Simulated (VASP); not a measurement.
# CrSi47C48 (a cell with a defect) in VASP: single point with PBEsol

Aim: the single point of CrSi47C48 (a cell with a defect) with PBEsol.

Program: VASP 6.6.1. These are calculated values, not measurements. Logs are shortened: lines on timing, memory, paths and dates and some standing lists are left out, and cuts for length are marked.

### Step 1. The cell of the first run

The cell holds a defect, 96 atoms: a = 9.234 Å, b = 10.663 Å, c = 10.076 Å, α = 90.00°, β = 90.00°, γ = 90.00°.

### Step 2. Single point, PBEsol, collinear spin, ferromagnetic start

Contents of INCAR:

```
SYSTEM = CrSi47C48
PREC = Accurate ; ENCUT = 520
EDIFF = 1E-6 ; ISMEAR = -1
SIGMA = 0.05 ; LREAL = Auto
LASPH = .TRUE. ; NELM = 200
ALGO = Normal ; ISIF = 2
LWAVE = .FALSE. ; LCHARG = .TRUE.
ISPIN = 2 ; MAGMOM = 0 0 0 0 0 0 0 0 0 0 0 0 0 0 0 0 0 0 0 0 0 0 0 0 0 0 0 0 0 0 0 0 0 0 0 0 0 0 0 0 0 0 0 0 0 0 0 5 0 0 0 0 0 0 0 0 0 0 0 0 0 0 0 0 0 0 0 0 0 0 0 0 0 0 0 0 0 0 0 0 0 0 0 0 0 0 0 0 0 0 0 0 0 0 0 0
LORBIT = 11 ; LMAXMIX = 4
GGA = PS ; LELF = .TRUE.
LVHAR = .TRUE. ; NELECT = 393.0
NBANDS = 254 ; GGA_COMPAT = .FALSE.
```

Contents of KPOINTS:

```
Automatic mesh
0
G
  1 1 1
  0 0 0
```

Contents of POSCAR:

```
CrSi47C48
1.0
    9.2342040000      0.0000000000      0.0000000000
    0.0000000000     10.6627400000      0.0000000000
    0.0000000000      0.0000000000     10.0759470000
Si Cr C
47 1 48
Direct
    0.9990420000      0.0003440000      0.4994590000
    0.3330280000      0.9996890000      0.4989700000
    0.1676420000      0.2498990000      0.4989720000
    0.0017250000      0.5005240000      0.4994180000
    0.6679740000      0.9997090000      0.4995480000
    0.5007040000      0.2492520000      0.4992430000
    0.1666110000      0.7506410000      0.4996410000
    0.8335980000      0.2506800000      0.4991820000
    0.6661170000      0.4991950000      0.4993620000
    0.4996580000      0.7509930000      0.4995230000
    0.8331180000      0.7491710000      0.4992360000
    0.0000150000      0.1666400000      0.2501420000
    0.3333560000      0.1663590000      0.2494680000
    0.1656490000      0.4158480000      0.2493440000
    0.9999770000      0.6665340000      0.2496130000
    0.6667890000      0.1666160000      0.2504110000
    0.5011870000      0.4151710000      0.2501110000
    0.3328040000      0.6681600000      0.2503670000
    0.1662060000      0.9166240000      0.2503080000
    0.8333170000      0.4170440000      0.2504990000
    0.6662380000      0.6663940000      0.2499340000
    0.5001320000      0.9166320000      0.2500500000
    0.8332230000      0.9163310000      0.2497380000
    0.1667110000      0.0834940000      0.7491660000
    0.0006140000      0.3337850000      0.7490410000
    0.5002600000      0.0832800000      0.7492250000
    0.3342900000      0.3344090000      0.7478230000
    0.1681890000      0.5838040000      0.7481680000
    0.9999690000      0.8335860000      0.7494200000
    0.8333880000      0.0839200000      0.7494240000
    0.6666090000      0.3335700000      0.7492710000
    0.4998180000      0.5835430000      0.7496940000
    0.3332300000      0.8333250000      0.7493480000
    0.8336260000      0.5831340000      0.7491870000
    0.6668410000      0.8334370000      0.7494640000
    0.9998030000      0.0000140000      0.9994810000
    0.3332340000      0.9995880000      0.9995010000
    0.1669520000      0.2497000000      0.9991070000
    0.9999650000      0.5003300000      0.9991980000
    0.6666780000      0.0000110000      0.9995620000
    0.4997090000      0.2495900000      0.9991060000
    0.3331940000      0.5000580000      0.9994390000
    0.1661220000      0.7498920000      0.9993220000
    0.8333680000      0.2503670000      0.9996990000
    0.6668120000      0.5001740000      0.9996480000
    0.5001690000      0.7500590000      0.9996560000
    0.8331630000      0.7498910000      0.9994860000
    0.3344260000      0.5005190000      0.4952680000
    0.9997370000      0.0000130000      0.1867920000
    0.3332240000      0.9995480000      0.1868420000
    0.1667370000      0.2492280000      0.1860430000
    0.9996410000      0.5000790000      0.1861380000
    0.6668480000      0.9999830000      0.1868780000
    0.5000890000      0.2489430000      0.1859760000
    0.3336370000      0.5001100000      0.1880740000
    0.1659110000      0.7503590000      0.1862720000
    0.8334150000      0.2502080000      0.1871940000
    0.6670630000      0.5000170000      0.1866270000
    0.5002990000      0.7503090000      0.1866510000
    0.8331220000      0.7497660000      0.1867810000
    0.9996010000      0.0002520000      0.6871510000
    0.3333800000      0.9999980000      0.6867670000
    0.1669780000      0.2499090000      0.6868480000
    0.0004710000      0.5003810000      0.6870920000
    0.6671510000      0.9999410000      0.6871330000
    0.5007470000      0.2493240000      0.6870370000
    0.3342600000      0.5008970000      0.6923950000
    0.1662430000      0.7510390000      0.6872080000
    0.8335230000      0.2504780000      0.6869420000
    0.6668520000      0.5002710000      0.6871850000
    0.5003310000      0.7506690000      0.6873550000
    0.8333980000      0.7499110000      0.6868990000
    0.9994000000      0.1659410000      0.4378880000
    0.3338280000      0.1656540000      0.4372010000
    0.1593860000      0.4120500000      0.4341650000
    0.9999030000      0.6671460000      0.4373660000
    0.6683730000      0.1649580000      0.4381740000
    0.5090260000      0.4094810000      0.4342380000
    0.3319470000      0.6775430000      0.4351450000
    0.1647890000      0.9182480000      0.4380030000
    0.8337230000      0.4178190000      0.4382490000
    0.6661510000      0.6664970000      0.4378990000
    0.5012630000      0.9178880000      0.4377740000
    0.8333300000      0.9154530000      0.4376060000
    0.1665920000      0.0829080000      0.9372370000
    0.0001390000      0.3333800000      0.9373660000
    0.4999660000      0.0827920000      0.9372690000
    0.3333590000      0.3327690000      0.9376370000
    0.1660510000      0.5837130000      0.9377820000
    0.9994540000      0.8335570000      0.9374150000
    0.8332430000      0.0836650000      0.9376120000
    0.6665920000      0.3333600000      0.9375340000
    0.5005980000      0.5836640000      0.9384760000
    0.3332090000      0.8331220000      0.9375090000
    0.8332640000      0.5834550000      0.9371550000
    0.6668340000      0.8335220000      0.9374790000
```

Potentials or basis: VASP PAW PBE potentials, release 64 (Si, Cr_pv, C).

Started as:

```
cat potpaw_PBE.64/Si/POTCAR potpaw_PBE.64/Cr_pv/POTCAR potpaw_PBE.64/C/POTCAR > POTCAR
mpirun -np 1 vasp_gam > vasp.out
```

OUTCAR:

```text
SYSTEM = CrSi47C48
   PREC = Accurate
   ENCUT = 520
   EDIFF = 1E-6
   ISMEAR = -1
   LREAL = Auto
   LASPH = .TRUE.
   NELM = 200
   ISIF = 2
   ISPIN = 2
   LORBIT = 11
   GGA = PS
   NELECT = 393.0

 ion  position               nearest neighbor table
   1  0.999  0.000  0.499-  80 1.87  73 1.87  84 1.88  61 1.89   5 3.06  12 3.07   8 3.08  30 3.08
                            23 3.08  19 3.08   7 3.08   3 3.08  29 3.08   2 3.08  24 3.08  11 3.09
   2  0.333  1.000  0.499-  74 1.88  80 1.88  83 1.89  62 1.89  10 3.07   7 3.07  19 3.07   3 3.07
                            22 3.08  13 3.08   6 3.08  33 3.08   1 3.08  24 3.08  26 3.09   5 3.09
   3  0.168  0.250  0.499-  75 1.85  74 1.88  63 1.89  73 1.90   2 3.07  13 3.07  14 3.08   6 3.08
                            27 3.08  12 3.08   4 3.08  24 3.08   1 3.08  48 3.08   8 3.08  25 3.09
   4  0.002  0.501  0.499-  75 1.86  76 1.88  81 1.89  64 1.89   7 3.07  28 3.07  48 3.07  11 3.07
                            14 3.07  15 3.08  25 3.08   3 3.08  20 3.08   8 3.08  34 3.09   9 3.10
   5  0.668  1.000  0.500-  77 1.87  83 1.88  84 1.88  65 1.89   1 3.06  10 3.07  23 3.07  11 3.08
                             6 3.08  16 3.08  30 3.08  35 3.08   8 3.08  22 3.08  26 3.09   2 3.09
   6  0.501  0.249  0.499-  78 1.83  74 1.89  66 1.89  77 1.89  16 3.07  17 3.07   9 3.07   8 3.07
                             3 3.08  27 3.08   5 3.08  26 3.08   2 3.08  31 3.08  13 3.08  48 3.09
   7  0.167  0.751  0.500-  79 1.83  76 1.89  68 1.89  80 1.89   2 3.07   4 3.07  28 3.07  18 3.07
                            19 3.07  10 3.08  33 3.08   1 3.08  11 3.08  29 3.08  48 3.08  15 3.09
   8  0.834  0.251  0.499-  77 1.88  73 1.88  81 1.88  69 1.89   9 3.07  20 3.07   6 3.07   1 3.08
                            16 3.08  12 3.08   5 3.08  25 3.08   4 3.08  31 3.08   3 3.08  30 3.09
   9  0.666  0.499  0.499-  78 1.86  81 1.88  82 1.89  70 1.89  48 3.06   8 3.07  17 3.07   6 3.07
[... 125 lines left out ...]
  95  0.833  0.583  0.937-  47 1.88  39 1.88  45 1.88  34 1.89
  96  0.667  0.834  0.937-  40 1.88  47 1.88  46 1.88  35 1.89

  LATTYP: Found a simple orthorhombic cell.
 ALAT       =     9.2342040000
 B/A-ratio  =     1.0911549063
 C/A-ratio  =     1.1547005026

  Lattice vectors:

 A1 = (  -9.2342040000,   0.0000000000,   0.0000000000)
 A2 = (   0.0000000000,   0.0000000000,  10.0759470000)
 A3 = (   0.0000000000,  10.6627400000,   0.0000000000)

Analysis of symmetry for initial positions (statically):
=====================================================================
 Subroutine PRICEL returns:
 Original cell was already a primitive cell.

 Routine SETGRP: Setting up the symmetry group for a
 simple orthorhombic supercell.

 Subroutine GETGRP returns: Found  1 space group operations
 (whereof  1 operations were pure point group operations)
 out of a pool of  8 trial point group operations.

The static configuration has the point symmetry C_1 .

Analysis of symmetry for dynamics (positions and initial velocities):
=====================================================================
 Subroutine PRICEL returns:
 Original cell was already a primitive cell.

 Routine SETGRP: Setting up the symmetry group for a
 simple orthorhombic supercell.

 Subroutine GETGRP returns: Found  1 space group operations
 (whereof  1 operations were pure point group operations)
 out of a pool of  8 trial point group operations.

The dynamic configuration has the point symmetry C_1 .

Analysis of structural, dynamic, and magnetic symmetry:
=====================================================================
 Subroutine PRICEL returns:
 Original cell was already a primitive cell.

 Routine SETGRP: Setting up the symmetry group for a
 simple orthorhombic supercell.

[... 260 lines left out ...]
   LEPSILON=     F    determine dielectric tensor
   LRPA    =     F    only Hartree local field effects (RPA)
 spin polarized calculation
  energy-cutoff  :      520.00
  volume of cell :      992.10
 maximum number of plane-waves:     13365
 NGX is ok and might be reduce to    70

 number of electron     393.0000022 magnetization      -0.0279513

 number of electron     393.0000022 magnetization       0.0006619

 Free energy of the ion-electron system (eV)
  ---------------------------------------------------
  ext. energy  EPLUGINS =         0.00000000
  ---------------------------------------------------
  free energy    TOTEN  =      -751.20968361 eV

  energy without entropy =     -751.03071680  energy(sigma->0) =     -751.12020020

 E-fermi :   9.9929     XC(G=0): -11.5347

 val. band max:        9.9719881462   @ k =   0.0000   0.0000   0.0000
 cond. band min:      10.0647702617   @ k =   0.0000   0.0000   0.0000
 fundamental gap:      0.0927821155
 Fermi energy:         9.9929432954

 spin component 1

 k-point     1 :       0.0000    0.0000    0.0000
  band No.  band energies     occupation
      1     -33.1298      1.00000
      2     -33.0811      1.00000
      3     -33.0395      1.00000
      4      -7.3802      1.00000
      5      -6.3317      1.00000
      6      -6.3046      1.00000
[... 200 lines left out ...]
    207      11.3809      0.00000
    208      11.4711      0.00000
 Fermi energy:         9.9929432954

 spin component 2

 k-point     1 :       0.0000    0.0000    0.0000
  band No.  band energies     occupation
      1     -33.1297      1.00000
      2     -33.0810      1.00000
      3     -33.0396      1.00000
      4      -7.3801      1.00000
      5      -6.3317      1.00000
      6      -6.3046      1.00000
[... 200 lines left out ...]
    207      11.3810      0.00000
    208      11.4711      0.00000
 [bands above 208 left out]

------------------------ aborting loop because EDIFF is reached ----------------------------------------

  FORCE on cell =-STRESS in cart. coord.  units (eV):
  Direction    XX          YY          ZZ          XY          YZ          ZX
  --------------------------------------------------------------------------------------
  -------------------------------------------------------------------------------------
  Total       30.7350718     10.9803805     12.1217653     -0.5824136     -0.5530575     -0.0644848
  in kB       49.6353005     17.7326570     19.5759251     -0.9405630     -0.8931548     -0.1041391
  external PRESSURE =      28.9812942 kB  Pullay stress =       0.0000000 kB

 VOLUME and BASIS-vectors are now :
 -----------------------------------------------------------------------------
  energy-cutoff  :      520.00
  volume of cell :      992.10
      direct lattice vectors                 reciprocal lattice vectors
     9.234204000  0.000000000  0.000000000     0.108293037  0.000000000  0.000000000
     0.000000000 10.662740000  0.000000000     0.000000000  0.093784524  0.000000000
     0.000000000  0.000000000 10.075947000     0.000000000  0.000000000  0.099246254

 POSITION                                       TOTAL-FORCE (eV/Angst)
 -----------------------------------------------------------------------------------
      9.22536      0.00367      5.03252        -0.046127     -0.107742      0.128589
      3.07525     10.65942      5.02760         0.041503     -0.097471      0.118572
      1.54804      2.66461      5.02762        -0.153338     -0.252693      0.158749
      0.01593      5.33696      5.03211        -0.176491      0.020844      0.223555
      6.16821     10.65964      5.03342        -0.057433     -0.107755      0.113592
      4.62360      2.65771      5.03035         0.049818     -0.470468      0.185248
[... 88 lines left out ...]
      7.69453      6.22123      9.44272         0.002993     -0.105965      0.095610
      6.15768      8.88763      9.44599         0.007035     -0.101405      0.087843
 -----------------------------------------------------------------------------------
    total drift:                               -0.009958      0.005947      0.085236

  FREE ENERGIE OF THE ION-ELECTRON SYSTEM (eV)
  ---------------------------------------------------
  free  energy   TOTEN  =      -751.2096836114 eV

  energy  without entropy=     -751.0307167983  energy(sigma->0) =     -751.12020020

 total charge

# of ion       s       p       d       tot
------------------------------------------
    1        0.707   0.986   0.000   1.692
    2        0.704   0.978   0.000   1.683
    3        0.708   0.978   0.000   1.686
    4        0.714   0.981   0.000   1.694
    5        0.707   0.987   0.000   1.693
    6        0.709   0.984   0.000   1.694
[... 88 lines left out ...]
   95        0.829   1.713   0.000   2.542
   96        0.829   1.712   0.000   2.541
--------------------------------------------------
tot         73.471 134.323   4.358 212.151

 magnetization (x)

# of ion       s       p       d       tot
------------------------------------------
    1        0.000   0.000   0.000   0.000
    2        0.000   0.000   0.000   0.000
    3       -0.000   0.000   0.000  -0.000
    4       -0.000  -0.000   0.000  -0.000
    5        0.000   0.000   0.000   0.000
    6       -0.000   0.000   0.000  -0.000
[... 88 lines left out ...]
   95       -0.000  -0.000   0.000  -0.000
   96        0.000   0.000   0.000   0.000
--------------------------------------------------
tot         -0.000  -0.000  -0.000  -0.000
```

Wall time 70 min (1 thread of Intel Xeon 8259CL, shared host); peak memory 1.3 GiB.

Results:

```yaml
Free_energy: -751.2097 eV
Largest_force: 0.928 eV/Å
Net_moment: 0.00 μB per cell
Valence_electrons_inside_the_program's_atomic_spheres: Si 1.69, 1.68, 1.70 (each value once); Cr 11.08; C 2.54, 2.52, 2.53, 2.55 (each value once)
```

Forces on the atoms (eV/Å):
```
Si  -0.046 -0.108  0.129
Si   0.042 -0.097  0.119
Si  -0.153 -0.253  0.159
Si  -0.176  0.021  0.224
Si  -0.057 -0.108  0.114
Si   0.050 -0.470  0.185
Si  -0.243  0.182  0.138
Si   0.031 -0.121  0.149
Si   0.036  0.198  0.268
Si   0.029 -0.055  0.135
Si  -0.007 -0.036  0.115
Si  -0.016  0.037 -0.126
Si   0.016  0.046 -0.108
Si   0.047  0.079 -0.143
Si   0.014  0.023 -0.146
Si   0.035  0.000 -0.156
Si  -0.022  0.128 -0.281
Si   0.051  0.031 -0.123
Si   0.005  0.068 -0.137
Si   0.037  0.055 -0.183
Si  -0.007  0.031 -0.130
Si   0.015  0.061 -0.093
Si   0.011  0.034 -0.131
Si  -0.016 -0.076 -0.100
Si  -0.015 -0.062 -0.119
Si  -0.002 -0.126 -0.090
Si  -0.099 -0.292  0.133
Si  -0.191 -0.018  0.155
Si  -0.045 -0.039 -0.098
Si  -0.005 -0.057 -0.114
Si   0.045 -0.021 -0.111
Si   0.124  0.064 -0.055
Si   0.045 -0.043 -0.112
Si  -0.006 -0.031 -0.103
Si  -0.018 -0.056 -0.101
Si  -0.003  0.055  0.031
Si  -0.005  0.070  0.024
Si   0.022  0.061 -0.018
Si   0.012  0.069  0.007
Si   0.019  0.051  0.033
Si  -0.011  0.070 -0.003
Si   0.025  0.080  0.049
Si   0.001  0.060  0.009
Si   0.000  0.046  0.032
Si  -0.026  0.087  0.019
Si   0.019  0.027  0.007
Si  -0.003  0.063  0.054
Cr  -0.006 -0.194 -0.328
C   -0.007 -0.040 -0.001
C   -0.012 -0.022  0.013
C   -0.003  0.002  0.038
C    0.008 -0.031  0.029
C   -0.010 -0.035 -0.008
C   -0.006  0.007  0.050
C   -0.029 -0.074  0.037
C   -0.027 -0.074  0.008
C   -0.012 -0.037  0.015
C   -0.041 -0.054 -0.002
C    0.005 -0.085 -0.009
C   -0.003 -0.046  0.010
C    0.038  0.057 -0.051
C    0.003  0.060 -0.050
C    0.055  0.086 -0.069
C    0.051  0.076 -0.066
C   -0.006  0.074 -0.028
C   -0.056  0.134 -0.084
C   -0.018  0.118 -0.513
C    0.037 -0.026 -0.049
C    0.023  0.064 -0.046
C   -0.017  0.011 -0.038
C   -0.017  0.020 -0.037
C    0.014  0.052 -0.027
C    0.052  0.148  0.055
C   -0.002  0.242  0.032
C    0.444  0.388  0.218
C    0.024  0.045  0.073
C   -0.069  0.215  0.018
C   -0.487  0.753  0.237
C    0.301 -0.515  0.142
C    0.102  0.026  0.026
C    0.069 -0.103 -0.048
C   -0.018  0.056  0.006
C   -0.008  0.141  0.052
C    0.022  0.156  0.058
C    0.001 -0.114  0.092
C    0.005 -0.111  0.085
C   -0.001 -0.115  0.086
C    0.017 -0.222  0.020
C   -0.035 -0.063  0.008
C    0.008 -0.104  0.076
C   -0.002 -0.087  0.086
C   -0.009 -0.114  0.086
C    0.071 -0.058  0.023
C   -0.014 -0.125  0.084
C    0.003 -0.106  0.096
C    0.007 -0.101  0.088
```

Caveat: the k points lie up to 0.68 Å⁻¹ apart; the cell carries a net charge on a neutralising background, which shifts energy and pressure; the cell is charged against a uniform background, so pressure and absolute levels hang on convention; the moments typed at the start vanished in this run; the PAW data sets were made with another functional, which shifts forces and pressure a little.
